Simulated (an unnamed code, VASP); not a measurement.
**PbO in VASP and in the unnamed code**

The input INCAR:

```
PREC = Accurate ; ENCUT = 520
EDIFF = 1E-7 ; ISMEAR = 0
SIGMA = 0.05 ; LREAL = F
LASPH = T ; NELM = 100
ALGO = Normal ; ISIF = 2
LWAVE = F ; LCHARG = F
GGA = PE ; NBANDS = 28
```

The input KPOINTS:

```
Automatic mesh
0
Gamma
  8 8 6
```

File POSCAR:

```
PbO
1.0
    4.0396621660      0.0228697626     -0.0790748756
    0.0228697626      4.1073631646      0.0006508336
   -0.1090972633      0.0008979358      5.5428513986
Pb O
2 2
Direct
    0.4901373914     -0.0072511925      0.2131344630
    0.0017144268      0.5074440142      0.7929270807
    0.0036772214     -0.0056600576      0.0077724210
    0.5044709604      0.5054672359     -0.0138339648
```

Input for the unnamed code:

```yaml
crystal:
  lattice:
    - [4.039662166, 0.0228697626, -0.0790748756]
    - [0.0228697626, 4.1073631646, 0.0006508336]
    - [-0.1090972633, 0.0008979358, 5.5428513986]
  atoms:
    - { symbol: Pb, position: [0.4901373914, -0.0072511925, 0.213134463] }
    - { symbol: Pb, position: [0.0017144268, 0.5074440142, 0.7929270807] }
    - { symbol: O, position: [0.0036772214, -0.0056600576, 0.007772421] }
    - { symbol: O, position: [0.5044709604, 0.5054672359, -0.0138339648] }
basis:
  ecutwfc: 420
  ecutrho_ratio: 4
kpoints:
  mp_grid: { grid: [8, 8, 6] }
hamiltonian:
  xc: pbe
scf:
  occupations: { method: gaussian, width: 0.05 }
output:
  forces: true
  stress: true
  eigenvalues: true
```

Change from the starting cell: all atoms moved at random (sigma 0.03 Å), cell strained at random (1 %).

Alike in both runs: task single point; functional PBE; k mesh 8 × 8 × 6; occupations gaussian, width 0.05 eV; no spin polarisation.

```csv
,VASP,unnamed code
version,VASP 6.6.1,unnamed code
potentials or method,"VASP PAW PBE potentials, release 64 (Pb_d, O)","scalar-relativistic, plane waves, PAW"
plane-wave cutoff (eV),520,420
valence electrons in the cell,40,40
```

The unnamed code gave:

```
gap on the k mesh at the Fermi level (eV)                     : 1.72
least direct gap on the mesh (eV)                             : 1.93
pressure (GPa)                                                : 1.2
traceless stress, the component that is largest in VASP (GPa) : -2.30
rms of the force components (eV/Å)                            : 0.390
```

Question: What did VASP give for the same quantities?

Answer: gap on the k mesh at the Fermi level (eV): 1.70; least direct gap on the mesh (eV): 1.92; pressure (GPa): 1.3; traceless stress, the component that is largest in VASP (GPa): -2.35; rms of the force components (eV/Å): 0.403.

Atom by atom the forces differ by 0.018 eV/Å (rms over components).

Neither program's run includes spin-orbit coupling.

How long it took:

- unnamed code: 21 s of wall time on 2 threads of an Arm Neoverse V1, started by `dft run input.yaml --threads 2 --pin off --max-ram 2662MiB --backend cpu --events-out ev --progress --plain --runs-dir out`.

Each time is that of a single run on a shared host, so it is rough. A run may also have computed things that aren't shown. The unnamed code was a development build. These times show the scale of the cost.
